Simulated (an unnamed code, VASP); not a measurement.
**One calculation of ZnF2, two programs**

INCAR

```
SYSTEM = ZnF2
PREC = Accurate ; ENCUT = 600
EDIFF = 1E-6 ; ISMEAR = 0
SIGMA = 0.01 ; LREAL = .False.
LASPH = .True. ; NELM = 120
ALGO = Normal ; ISIF = 2
LWAVE = .False. ; LCHARG = .False.
GGA = PE ; NBANDS = 35
GGA_COMPAT = .False.
```

KPOINTS

```
regular mesh
0
Gamma
  6 6 8
  0 0 0
```

File POSCAR:

```
ZnF2
1.0
    4.7033647456      0.0000000000      0.0000000000
    0.0000000000      4.7033647456      0.0000000000
    0.0000000000      0.0000000000      3.1267863794
Zn F
2 4
Direct
    0.0000000000      0.0000000000      0.0000000000
    0.5000000000      0.5000000000      0.5000000000
    0.3031901719      0.3031901719      0.0000000000
    0.1968098281      0.8031901719      0.5000000000
    0.8031901719      0.1968098281      0.5000000000
    0.6968098281      0.6968098281      0.0000000000
```

Input for the unnamed code:

```yaml
crystal:
  lattice:
    - [4.7033647456, 0.0, 0.0]
    - [0.0, 4.7033647456, 0.0]
    - [0.0, 0.0, 3.1267863794]
  atoms:
    - { symbol: Zn, position: [0.0, 0.0, 0.0] }
    - { symbol: Zn, position: [0.5, 0.5, 0.5] }
    - { symbol: F, position: [0.3031901719, 0.3031901719, 0.0] }
    - { symbol: F, position: [0.1968098281, 0.8031901719, 0.5] }
    - { symbol: F, position: [0.8031901719, 0.1968098281, 0.5] }
    - { symbol: F, position: [0.6968098281, 0.6968098281, 0.0] }
kpoints:
  mp_grid: { grid: [6, 6, 8] }
  band_path:
    path:
      - [0.0, 0.0, 0.0]
      - [0.0, 0.5, 0.0]
      - [0.5, 0.5, 0.0]
      - [0.0, 0.0, 0.5]
      - [0.0, 0.5, 0.5]
      - [0.5, 0.5, 0.5]
    npoints: 1
hamiltonian:
  xc: pbe
scf:
  occupations: { method: fixed }
  n_extra_bands: 5
output:
  forces: true
  stress: true
  eigenvalues: true
```

Alike in both runs: task single point; functional PBE; k mesh 6 × 6 × 8; no spin polarisation.

|  | VASP | unnamed code |
| --- | --- | --- |
| version | VASP 6.6.1 | unnamed code |
| potentials or method | VASP PAW PBE potentials, release 64 (Zn, F) | plane waves, PAW |
| plane-wave cutoff (eV) | 600 | 420 |
| occupations | gaussian, width 0.01 eV | fixed |
| valence electrons in the cell | 52 | 52 |

The unnamed code gave:

* gap on the k mesh at the Fermi level (eV): 3.58
* pressure (GPa): 6.4
* traceless stress, the component that is largest in VASP (GPa): 0.59
* rms of the force components (eV/Å): 0.015

Problem. What did VASP give for the same quantities?

Solution. gap on the k mesh at the Fermi level (eV): 3.51; pressure (GPa): 7.0; traceless stress, the component that is largest in VASP (GPa): 0.78; rms of the force components (eV/Å): 0.020.

Atom by atom the forces differ by 0.005 eV/Å (rms over components).

Cost of the runs:

|  | unnamed code | VASP |
| --- | --- | --- |
| wall time | 3.3 s | not given |
| run on | 2 threads | 1 core |
| processor | Arm Neoverse V2 | Intel Xeon Platinum 8488C (Sapphire Rapids) |
| launch command | `dft run input.yaml --threads 2 --pin off --max-ram 3686MiB --backend cpu --events-out ev --progress --plain --runs-dir out` | `mpirun -np 1 vasp_std > vasp.out` |

Each run was timed once on a shared host, so it is rough. A run may also have computed things that aren't shown. The unnamed code was a development build. These times show the scale of the cost.
